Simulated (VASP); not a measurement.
Ti2B3: relaxation of cell and atoms with PBE

Crystal: Ti2B3.

```xyz
5
Lattice="3.3145 0.0000 0.0000 0.0000 3.3145 0.0000 0.0000 0.0000 4.5423" Properties=species:S:1:pos:R:3 pbc="T T T"
Ti    0.0000    1.6573    2.2711
Ti    1.6573    0.0000    2.2711
B     1.6573    1.6573    0.0000
B     1.6573    1.6573    1.4868
B     1.6573    1.6573    3.0554
```

The cell was generated, and may not be a known phase.

```
Program                : VASP 6.6.1
Task                   : relaxation of cell and atoms
Functional             : PBE
Potentials or basis    : VASP PAW PBE potentials, release 64 (Ti_sv, B)
Cutoff                 : 600 eV
k mesh                 : 6 × 6 × 4
Occupations            : gaussian, width 0.1 eV
Spin                   : no spin polarisation
Dipole correction      : no
Further INCAR settings : ALGO = Normal; EDIFF = 1e-06; IBRION = 2; EDIFFG = -0.04; NSW = 90; ISIF = 3
```

```
Relaxed volume                        : 16.49 Å³/atom
Relaxed cell                          : a = 4.215 Å, b = 4.215 Å, c = 4.641 Å, α = 90.00°, β = 90.00°, γ = 90.00°
Space group after relaxing (to 0.1 Å) : P4/mmm (No. 123)
Energy gained by relaxing             : 2049.6 meV/atom
Ionic steps                           : 13
Pressure after relaxing               : -0.1 GPa
Largest force after relaxing          : 0.028 eV/Å
Band gap on the k mesh                : zero (an odd number of electrons rules out a gap without spin polarisation)
```

Forces on the atoms (eV/Å):
```
Ti   0.000  0.000  0.000
Ti   0.000  0.000  0.000
B    0.000  0.000  0.000
B    0.000  0.000 -0.028
B    0.000  0.000  0.028
```

Stress tensor (GPa, compression positive):
```
-0.16  0.00  0.00
 0.00 -0.16  0.00
 0.00  0.00  0.07
```

The path:
```
step  energy change (eV)  largest force (eV/Å)  pressure (GPa)  volume (Å³)
   1              0.0000                6.3642          116.57        49.90
   2             -3.6329               10.9203           -6.53       121.01
   3             -8.4102                7.1889            8.96        78.25
   4             -8.3755                2.8165          -12.94        98.92
   5             -9.4731                1.2359           -6.38        87.24
   6             -9.4770                1.4295           -5.83        86.75
   7            -10.1428                2.1316           -2.45        84.20
   8            -10.1470                1.5976           -2.89        84.39
   9            -10.1380                2.2564            2.50        81.17
  10            -10.2473                0.0819           -0.54        82.77
  11            -10.2473                0.1215           -0.51        82.74
  12            -10.2477                0.1288            0.16        82.24
  13            -10.2480                0.0280           -0.08        82.44
```

Final structure:
```xyz
5
Lattice="4.2147 0.0000 0.0000 0.0000 4.2147 0.0000 0.0000 0.0000 4.6409" Properties=species:S:1:pos:R:3 pbc="T T T"
Ti    0.0000    2.1074    2.3204
Ti    2.1074    0.0000    2.3204
B     2.1074    2.1074    0.0000
B     2.1074    2.1074    1.5404
B     2.1074    2.1074    3.1005
```

Levels at points of the mesh, in eV from the Fermi level:
```csv
k point,band 14,band 15,band 16,band 17,band 18,band 19,band 20
"(0.00, 0.00, 0.00)",-1.96,-1.31,-1.31,-1.03,1.01,1.07,1.49
"(0.50, 0.00, 0.00)",-0.97,-0.83,-0.23,-0.03,0.20,1.02,1.06
"(0.50, 0.50, 0.00)",-0.61,-0.61,-0.20,0.42,0.60,0.60,1.25
"(0.00, 0.00, 0.50)",-1.76,-1.25,-1.25,-1.01,1.40,1.40,1.68
"(0.50, 0.00, 0.50)",-2.24,-2.22,-0.46,0.26,0.75,0.87,1.07
"(0.50, 0.50, 0.50)",-1.87,-1.87,-0.69,0.32,0.53,0.53,1.21
```

Run time: 3.9 min on 1 thread of Intel(R) Xeon(R) 6975P-C (Granite Rapids), with other jobs on the host, peak memory 0.19 GiB.

Caveat: the volume moved by over 15 % at a fixed basis, so the end points are rough; an odd number of electrons without spin polarisation forces a metal; a magnetic or distorted state may lie lower.
